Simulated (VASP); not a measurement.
Set up this calculation in VASP 6.6.1, as the native input.

```
Task                   : single point
Functional             : PBE
Potentials or basis    : VASP PAW PBE potentials, release 64 (Te)
Cutoff                 : 520 eV
k mesh                 : 14 × 14 × 8
Occupations            : fermi-dirac, width 0.1 eV
Spin                   : no spin polarisation
Dipole correction      : no
Further INCAR settings : ALGO = Normal; EDIFF = 1e-06; NBANDS = 13
```

The structure of Te lies in POSCAR:

```
Te
1.0
    3.0642901697      0.0000000000      0.0000000000
   -1.5321450849      2.6537531315      0.0000000000
    0.0000000000      0.0000000000      4.6446935689
Te
2
Direct
    0.3333333333      0.6666666667      0.2500000000
    0.6666666667      0.3333333333      0.7500000000
```

This isn't the form of Te at room conditions, which is trigonal, of chains.

One way to write it, as run:

INCAR

```
PREC = Accurate ; ENCUT = 520
EDIFF = 1E-6 ; ISMEAR = -1
SIGMA = 0.1 ; LREAL = F
LASPH = T ; NELM = 80
ALGO = Normal ; ISIF = 2
LWAVE = F ; LCHARG = F
GGA = PE ; NBANDS = 13
```

KPOINTS

```
regular mesh
0
Gamma
  14 14 8
```

Potentials or basis: VASP PAW PBE potentials, release 64 (Te).

Launch:

```bash
$ cat potpaw_PBE.64/Te/POTCAR > POTCAR
$ mpirun -np 1 vasp_std > vasp.out
```

Results of the run:

| Item | Value |
| --- | --- |
| Pressure | 58.2 GPa |
| Band gap on the k mesh | zero (bands 6 and 7 overlap by 7.30 eV) |

Caveat: the cell stands under pressure; spin-orbit coupling is left out, which moves the levels of the heavy elements.

It took 28 s on 1 thread of Intel Xeon 8481C (shared host), peak memory 0.19 GiB.
